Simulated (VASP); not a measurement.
# Bi (Im-3m) in VASP: notebook

Runs on Bi. Level: PBEsol. Tasks: relaxation of cell and atoms, single point.

Everything below comes from runs of VASP 6.6.1. Logs are shortened: lines on timing, memory, paths and dates and some standing lists are left out, and cuts for length are marked.

## (1) The cell of the first run

Symmetry: Im-3m, No. 229, cubic system. The conventional cell has a = 3.994 Å, b = 3.994 Å, c = 3.994 Å, α = 90.00°, β = 90.00°, γ = 90.00°. Within 4.5 Å of Bi (site symmetry m-3m) lie 14 Bi at 3.46 to 3.99 Å.

This isn't the form of Bi at room conditions, which is rhombohedral.

## (2) Relaxation of cell and atoms, PBEsol

The input, INCAR:

```
SYSTEM = Bi
PREC     = Accurate       ! precision mode
ENCUT    = 500            ! plane-wave cutoff, eV
EDIFF    = 1E-7           ! SCF threshold, eV
ISMEAR   = -1             ! smearing method
SIGMA    = 0.1            ! smearing width, eV
LREAL    = .FALSE.        ! projectors in reciprocal space
LASPH    = .TRUE.         ! aspherical terms in the spheres
NELM     = 120            ! most SCF steps
ALGO     = Normal         ! electronic algorithm
ISIF     = 3              ! what is computed and relaxed
LWAVE    = .FALSE.        ! write WAVECAR
LCHARG   = .FALSE.        ! write CHGCAR
GGA      = PS             ! functional
IBRION   = 2              ! ionic algorithm
NSW      = 80             ! ionic steps
EDIFFG   = -0.01          ! ionic threshold
GGA_COMPAT= .FALSE.      
NELMIN   = 4
```

The input, KPOINTS:

```
regular mesh
0
G
  11 11 11
  0 0 0
```

The input, POSCAR:

```
Bi
1.0
   -1.9968533131      1.9968533131      1.9968533131
    1.9968533131     -1.9968533131      1.9968533131
    1.9968533131      1.9968533131     -1.9968533131
Bi
1
Direct
    0.0000000000      0.0000000000      0.0000000000
```

Potentials or basis: VASP PAW PBE potentials, release 64 (Bi_d).

Run with:

```
$ cat potpaw_PBE.64/Bi_d/POTCAR > POTCAR
$ mpirun -np 1 vasp_std > vasp.out
```

OUTCAR:

```text
SYSTEM = Bi
   PREC = Accurate
   ENCUT = 500
   EDIFF = 1E-7
   ISMEAR = -1
   LREAL = .FALSE.
   LASPH = .TRUE.
   NELM = 120
   ISIF = 3
   GGA = PS
   IBRION = 2
   NSW = 80
   EDIFFG = -0.01
   NELMIN = 4

 ion  position               nearest neighbor table
   1  0.000  0.000  0.000-

  LATTYP: Found a body centered cubic cell.
 ALAT       =     3.9937066262

  Lattice vectors:

 A1 = (  -1.9968533131,   1.9968533131,   1.9968533131)
 A2 = (   1.9968533131,  -1.9968533131,   1.9968533131)
 A3 = (   1.9968533131,   1.9968533131,  -1.9968533131)

Analysis of symmetry for initial positions (statically):
=====================================================================
 Subroutine PRICEL returns:
 Original cell was already a primitive cell.

 Routine SETGRP: Setting up the symmetry group for a
 body centered cubic supercell.

 Subroutine GETGRP returns: Found 48 space group operations
 (whereof 48 operations were pure point group operations)
 out of a pool of 48 trial point group operations.

The static configuration has the point symmetry O_h .

Analysis of symmetry for dynamics (positions and initial velocities):
=====================================================================
 Subroutine PRICEL returns:
 Original cell was already a primitive cell.

 Routine SETGRP: Setting up the symmetry group for a
 body centered cubic supercell.

 Subroutine GETGRP returns: Found 48 space group operations
 (whereof 48 operations were pure point group operations)
 out of a pool of 48 trial point group operations.

The dynamic configuration has the point symmetry O_h .

 Subroutine INISYM returns: Found 48 space group operations
 (whereof 48 operations are pure point group operations),
 and found     1 'primitive' translations

----------------------------------------------------------------------------------------

                                     Primitive cell

  volume of cell :      31.8492

  direct lattice vectors                    reciprocal lattice vectors
    -1.996853313  1.996853313  1.996853313     0.000000000  0.250393956  0.250393956
     1.996853313 -1.996853313  1.996853313     0.250393956  0.000000000  0.250393956
     1.996853313  1.996853313 -1.996853313     0.250393956  0.250393956  0.000000000

  length of vectors
     3.458651394  3.458651394  3.458651394     0.354110528  0.354110528  0.354110528

  position of ions in fractional coordinates (direct lattice)
     0.000000000  0.000000000  0.000000000

  ion indices of the primitive-cell ions
   primitive index   ion index
                 1           1

----------------------------------------------------------------------------------------

 KPOINTS: regular mesh

Automatic generation of k-mesh.
 Grid dimensions read from file:
 generate k-points for:   11   11   11

 Generating k-lattice:

  Cartesian coordinates                     Fractional coordinates (reciprocal lattice)
     0.000000000  0.022763087  0.022763087     0.090909091  0.000000000  0.000000000
     0.022763087  0.000000000  0.022763087     0.000000000  0.090909091  0.000000000
     0.022763087  0.022763087  0.000000000     0.000000000  0.000000000  0.090909091

  Length of vectors
     0.032191866  0.032191866  0.032191866

  Shift w.r.t. Gamma in fractional coordinates (k-lattice)
     0.000000000  0.000000000  0.000000000

 Subroutine IBZKPT returns following result:
 ===========================================

 Found     56 irreducible k-points:

 Following reciprocal coordinates:
            Coordinates               Weight
  0.000000  0.000000  0.000000      1.000000
  0.090909  0.000000  0.000000     12.000000
  0.181818  0.000000  0.000000     12.000000
  0.272727  0.000000  0.000000     12.000000
  0.363636  0.000000  0.000000     12.000000
  0.454545  0.000000  0.000000     12.000000
[... 16 lines left out ...]
  0.272727  0.181818  0.090909     48.000000
  0.363636  0.181818  0.090909     24.000000
 [... further k-points ...]
   k-points           NKPTS =     56   k-points in BZ     NKDIM =     56   number of bands    NBANDS=     11
   number of dos      NEDOS =    301   number of ions     NIONS =      1
   total plane-waves  NPLWV =  21952
   dimension x,y,z NGX =    28 NGY =   28 NGZ =   28
   dimension x,y,z NGXF=    56 NGYF=   56 NGZF=   56
   ions per type =               1
   NGX,Y,Z   is equivalent  to a cutoff of  13.46, 13.46, 13.46 a.u.
   NGXF,Y,Z  is equivalent  to a cutoff of  26.92, 26.92, 26.92 a.u.
 SYSTEM =  Bi
   PREC   = accura    normal or accurate (medium, high low for compatibility)
   ISTART =      0    job   : 0-new  1-cont  2-samecut
   ICHARG =      2    charge: 1-file 2-atom 10-const
   ISPIN  =      1    spin polarized calculation?
   LNONCOLLINEAR =      F non collinear calculations
   LSORBIT =      F    spin-orbit coupling
   LASPH  =      T    aspherical Exc in radial PAW
   ENCUT  =  500.0 eV  36.75 Ry    6.06 a.u.   6.31  6.31  6.31*2*pi/ulx,y,z
   NELM   =    120;   NELMIN=  4; NELMDL= -5     # of ELM steps
   EDIFF  = 0.1E-06   stopping-criterion for ELM
   LREAL  =      F    real-space projection
   EDIFFG = -.1E-01   stopping-criterion for IOM
   NSW    =     80    number of steps for IOM
   IBRION =      2    ionic relax: 0-MD 1-quasi-New 2-CG
   NFREE  =      1    steps in history (QN), initial steepest desc. (CG)
   ISIF   =      3    stress and relaxation
   ISYM   =      2    0-nonsym 1-usesym 2-fastsym
   POTIM  = 0.5000    time-step for ionic-motion
   TEBEG  =    0.0;   TEEND  =   0.0 temperature during run
   PSTRESS=    0.0 pullay stress
   NELECT =      15.0000    total number of electrons
   NUPDOWN=      -1.0000    fix difference up-down
   EMIN   =  10.00;   EMAX   =-10.00  energy-range for DOS
   EFERMI =   0.00;   METHOD = LEGACY
   ISMEAR =    -1;   SIGMA  =   0.10  broadening in eV -4-tet -1-fermi 0-gaus
   EFERMI_NEDOS =   21; number of points for ismear=-14 and -15
   IALGO  =     38    algorithm
   IMIX   =      4    mixing-type and parameters
     AMIX     =   0.40;   BMIX     =  1.00
     AMIX_MAG =   1.60;   BMIX_MAG =  1.00
  volume/ion in A,a.u.               =      31.85       214.93
  Fermi-wavevector in a.u.,A,eV,Ry     =   1.273715  2.406973 22.073427  1.622351
  Thomas-Fermi vector in A             =   2.406523
   LORBIT       =      0    0 simple, 1 ext, 2 COOP (PROOUT), +10 PAW based schemes
   GGA     = PS    functional components
   LHFCALC =     F    Hartree Fock is set to
   AEXX    =    0.0000 exact exchange contribution
   IVDW    =     0    specifies the selected vdW correction
   LEPSILON=     F    determine dielectric tensor
   LRPA    =     F    only Hartree local field effects (RPA)
 conjugate gradient relaxation of ions
 non-spin polarized calculation
  energy-cutoff  :      500.00
  volume of cell :       31.85
 maximum number of plane-waves:       824
 NGX is ok and might be reduce to    28

--------------------------------------- Ionic step        1  -------------------------------------------

 number of electron      15.0000000 magnetization

 Free energy of the ion-electron system (eV)
  ---------------------------------------------------
  ext. energy  EPLUGINS =         0.00000000
  ---------------------------------------------------
  free energy    TOTEN  =        -4.20942518 eV

  energy without entropy =       -4.18362071  energy(sigma->0) =       -4.19652294

------------------------ aborting loop because EDIFF is reached ----------------------------------------

  FORCE on cell =-STRESS in cart. coord.  units (eV):
  Direction    XX          YY          ZZ          XY          YZ          ZX
  --------------------------------------------------------------------------------------
  -------------------------------------------------------------------------------------
  Total       -0.6012523     -0.6012523     -0.6012523      0.0000000      0.0000000     -0.0000000
  in kB      -30.2460652    -30.2460652    -30.2460652      0.0000000      0.0000000     -0.0000000
  external PRESSURE =     -30.2460652 kB  Pullay stress =       0.0000000 kB
[... 55 lines left out ...]
  energy  without entropy=       -4.1976215972  energy(sigma->0) =       -4.20977574

--------------------------------------- Ionic step        3  -------------------------------------------

 number of electron      14.9999999 magnetization

 Free energy of the ion-electron system (eV)
  ---------------------------------------------------
  ext. energy  EPLUGINS =         0.00000000
  ---------------------------------------------------
  free energy    TOTEN  =        -4.22728929 eV

  energy without entropy =       -4.20269293  energy(sigma->0) =       -4.21499111

 E-fermi :   8.1632     XC(G=0): -10.6056

 val. band max:        8.0956378425   @ k =  -0.2727   0.3636   0.1818
 cond. band min:       8.1774731017   @ k =  -0.3636   0.4545   0.0909
 fundamental gap:      0.0818352592
 Fermi energy:         8.1632113298

 k-point     1 :       0.0000    0.0000    0.0000
  band No.  band energies     occupation
      1     -14.7929      2.00000
      2     -14.7929      2.00000
      3     -14.7929      2.00000
      4     -14.6468      2.00000
      5     -14.6468      2.00000
      6      -5.5939      2.00000
      7      13.5541      0.00000
      8      13.5541      0.00000
      9      13.5541      0.00000
     10      17.7390      0.00000
     11      18.6672      0.00000
[... 309 lines left out ...]
 k-point    24 :       0.3636    0.1818    0.0909
  band No.  band energies     occupation
      1     -14.8023      2.00000
      2     -14.7330      2.00000
      3     -14.6582      2.00000
      4     -14.6537      2.00000
      5     -14.6137      2.00000
      6      -2.0202      2.00000
      7       3.8107      2.00000
      8       6.7148      2.00000
      9       9.0088      0.00043
     10      18.3537      0.00000
     11      20.4378      0.00000

 [... further k-points ...]
[... 5 lines left out ...]
  --------------------------------------------------------------------------------------
  -------------------------------------------------------------------------------------
  Total       -0.0012510     -0.0012510     -0.0012510      0.0000000      0.0000000     -0.0000000
  in kB       -0.0666787     -0.0666787     -0.0666787      0.0000000      0.0000000     -0.0000000
  external PRESSURE =      -0.0666787 kB  Pullay stress =       0.0000000 kB
[... 16 lines left out ...]
  FREE ENERGIE OF THE ION-ELECTRON SYSTEM (eV)
  ---------------------------------------------------
  free  energy   TOTEN  =        -4.2272892939 eV

  energy  without entropy=       -4.2026929275  energy(sigma->0) =       -4.21499111

 reached required accuracy - stopping structural energy minimisation
```

It took 53 s on 1 thread of Intel Xeon 8481C, shared host; peak memory 0.17 GiB.

What came out:

```yaml
Free_energy: -4.2273 eV
Relaxed_volume: 30.06 Å³/atom
Relaxed_cell: a = 3.393 Å, b = 3.393 Å, c = 3.393 Å, α = 109.47°, β = 109.47°, γ = 109.47°
Space_group_after_relaxing_to_0.1_Å: Im-3m (No. 229)
Energy_gained_by_relaxing: 17.9 meV/atom
Ionic_steps: 3
Pressure_after_relaxing: 0.0 GPa
Band_gap_on_the_k_mesh: zero (an odd number of electrons rules out a gap without spin polarisation)
```

The path:
| step | energy change (eV) | largest force (eV/Å) | pressure (GPa) | volume (Å³) |
| --- | --- | --- | --- | --- |
| 1 | 0.0000 | 0.0000 | -3.02 | 31.85 |
| 2 | -0.0125 | 0.0000 | 1.96 | 29.16 |
| 3 | -0.0179 | 0.0000 | -0.01 | 30.06 |

Final structure:
```xyz
1
Lattice="-1.9587 1.9587 1.9587 1.9587 -1.9587 1.9587 1.9587 1.9587 -1.9587" Properties=species:S:1:pos:R:3 pbc="T T T"
Bi    0.0000    0.0000    0.0000
```

Levels at points of the mesh, in eV from the Fermi level:
```
           k point  band 4  band 5  band 6  band 7  band 8  band 9  band 10  band 11
(0.00, 0.00, 0.00)  -22.81  -22.81  -13.76    5.39    5.39    5.39     9.58    10.50
```

Caveat: the PAW data sets were made with another functional, which shifts forces and pressure a little; spin-orbit coupling is left out, which moves the levels of the heavy elements.

## (3) Single point, PBEsol

This run uses another cell than the first one, of 30.09 Å³/atom.

The input, INCAR:

```
SYSTEM = Bi
PREC     = Accurate       ! precision mode
ENCUT    = 500            ! plane-wave cutoff, eV
EDIFF    = 1E-6           ! SCF threshold, eV
ISMEAR   = -1             ! smearing method
SIGMA    = 0.1            ! smearing width, eV
LREAL    = .False.        ! projectors in reciprocal space
LASPH    = .True.         ! aspherical terms in the spheres
NELM     = 120            ! most SCF steps
ALGO     = Normal         ! electronic algorithm
ISIF     = 2              ! what is computed and relaxed
LWAVE    = .False.        ! write WAVECAR
LCHARG   = .False.        ! write CHGCAR
GGA      = PS             ! functional
NBANDS   = 14             ! bands
GGA_COMPAT= .False.
```

The input, KPOINTS:

```
regular mesh
0
Gamma
  11 11 11
  0 0 0
```

The input, POSCAR:

```
Bi
1.0
   -1.9594876911      1.9594876911      1.9594876911
    1.9594876911     -1.9594876911      1.9594876911
    1.9594876911      1.9594876911     -1.9594876911
Bi
1
Direct
    0.0000000000      0.0000000000      0.0000000000
```

Potentials or basis: VASP PAW PBE potentials, release 64 (Bi_d).

Run with:

```
$ cat potpaw_PBE.64/Bi_d/POTCAR > POTCAR
$ mpirun -np 1 vasp_std > vasp.out
```

OUTCAR:

```text
SYSTEM = Bi
   PREC = Accurate
   ENCUT = 500
   EDIFF = 1E-6
   ISMEAR = -1
   LREAL = .False.
   LASPH = .True.
   NELM = 120
   ISIF = 2
   GGA = PS

 ion  position               nearest neighbor table
   1  0.000  0.000  0.000-

  LATTYP: Found a body centered cubic cell.
 ALAT       =     3.9189753822

  Lattice vectors:

 A1 = (  -1.9594876911,   1.9594876911,   1.9594876911)
 A2 = (   1.9594876911,  -1.9594876911,   1.9594876911)
 A3 = (   1.9594876911,   1.9594876911,  -1.9594876911)

Analysis of symmetry for initial positions (statically):
=====================================================================
 Subroutine PRICEL returns:
 Original cell was already a primitive cell.

 Routine SETGRP: Setting up the symmetry group for a
 body centered cubic supercell.

 Subroutine GETGRP returns: Found 48 space group operations
 (whereof 48 operations were pure point group operations)
 out of a pool of 48 trial point group operations.

The static configuration has the point symmetry O_h .

Analysis of symmetry for dynamics (positions and initial velocities):
=====================================================================
 Subroutine PRICEL returns:
 Original cell was already a primitive cell.

 Routine SETGRP: Setting up the symmetry group for a
 body centered cubic supercell.

 Subroutine GETGRP returns: Found 48 space group operations
 (whereof 48 operations were pure point group operations)
 out of a pool of 48 trial point group operations.

The dynamic configuration has the point symmetry O_h .

 Subroutine INISYM returns: Found 48 space group operations
 (whereof 48 operations are pure point group operations),
 and found     1 'primitive' translations

----------------------------------------------------------------------------------------

                                     Primitive cell

[... 109 lines left out ...]
  volume/ion in A,a.u.               =      30.09       203.09
  Fermi-wavevector in a.u.,A,eV,Ry     =   1.298004  2.452872 22.923293  1.684815
  Thomas-Fermi vector in A             =   2.429360
   LORBIT       =      0    0 simple, 1 ext, 2 COOP (PROOUT), +10 PAW based schemes
   GGA     = PS    functional components
   LHFCALC =     F    Hartree Fock is set to
   AEXX    =    0.0000 exact exchange contribution
   IVDW    =     0    specifies the selected vdW correction
   LEPSILON=     F    determine dielectric tensor
   LRPA    =     F    only Hartree local field effects (RPA)
 non-spin polarized calculation
  energy-cutoff  :      500.00
  volume of cell :       30.09
 maximum number of plane-waves:       778
 NGX is ok and might be reduce to    28

 number of electron      14.9999998 magnetization

 Free energy of the ion-electron system (eV)
  ---------------------------------------------------
  ext. energy  EPLUGINS =         0.00000000
  ---------------------------------------------------
  free energy    TOTEN  =        -4.22636822 eV

  energy without entropy =       -4.20175652  energy(sigma->0) =       -4.21406237

 E-fermi :   8.1487     XC(G=0): -10.6002

 val. band max:        8.0816416777   @ k =  -0.2727   0.3636   0.1818
 cond. band min:       8.1632505839   @ k =  -0.3636   0.4545   0.0909
 fundamental gap:      0.0816089062
 Fermi energy:         8.1486513709

 k-point     1 :       0.0000    0.0000    0.0000
  band No.  band energies     occupation
      1     -14.8068      2.00000
      2     -14.8068      2.00000
      3     -14.8068      2.00000
      4     -14.6612      2.00000
      5     -14.6612      2.00000
      6      -5.6002      2.00000
      7      13.5312      0.00000
      8      13.5312      0.00000
      9      13.5312      0.00000
     10      17.7094      0.00000
     11      18.6525      0.00000
     12      18.6525      0.00000
     13      18.6525      0.00000
     14      20.0792      0.00000
[... 377 lines left out ...]
      1     -14.8160      2.00000
      2     -14.7470      2.00000
      3     -14.6726      2.00000
      4     -14.6681      2.00000
      5     -14.6282      2.00000
      6      -2.0339      2.00000
      7       3.8019      2.00000
      8       6.7025      2.00000
      9       8.9944      0.00042
     10      18.3310      0.00000
     11      20.4137      0.00000
     12      21.2551      0.00000
     13      21.9981      0.00000
     14      25.6727      0.00000

 [... further k-points ...]
[... 5 lines left out ...]
  --------------------------------------------------------------------------------------
  -------------------------------------------------------------------------------------
  Total       -0.0108187     -0.0108187     -0.0108187      0.0000000      0.0000000      0.0000000
  in kB       -0.5759668     -0.5759668     -0.5759668      0.0000000      0.0000000      0.0000000
  external PRESSURE =      -0.5759668 kB  Pullay stress =       0.0000000 kB

 VOLUME and BASIS-vectors are now :
 -----------------------------------------------------------------------------
  energy-cutoff  :      500.00
  volume of cell :       30.09
      direct lattice vectors                 reciprocal lattice vectors
    -1.959487691  1.959487691  1.959487691     0.000000000  0.255168737  0.255168737
     1.959487691 -1.959487691  1.959487691     0.255168737  0.000000000  0.255168737
     1.959487691  1.959487691 -1.959487691     0.255168737  0.255168737  0.000000000

 POSITION                                       TOTAL-FORCE (eV/Angst)
 -----------------------------------------------------------------------------------
      0.00000      0.00000      0.00000         0.000000     -0.000000     -0.000000
 -----------------------------------------------------------------------------------
    total drift:                               -0.000000     -0.000000     -0.000000

  FREE ENERGIE OF THE ION-ELECTRON SYSTEM (eV)
  ---------------------------------------------------
  free  energy   TOTEN  =        -4.2263682170 eV

  energy  without entropy=       -4.2017565247  energy(sigma->0) =       -4.21406237
```

Run time: 43 s. Hardware: 1 thread of Intel Xeon 8481C, shared host; peak memory 0.16 GiB.

What came out:

| Quantity | Value |
| --- | --- |
| Free energy | -4.2264 eV |
| Pressure | -0.1 GPa |
| Band gap on the k mesh | zero (an odd number of electrons rules out a gap without spin polarisation) |

Caveat: the PAW data sets were made with another functional, which shifts forces and pressure a little; spin-orbit coupling is left out, which moves the levels of the heavy elements.

The gap in the log of VASP goes by the Fermi energy; the results here count the filled bands.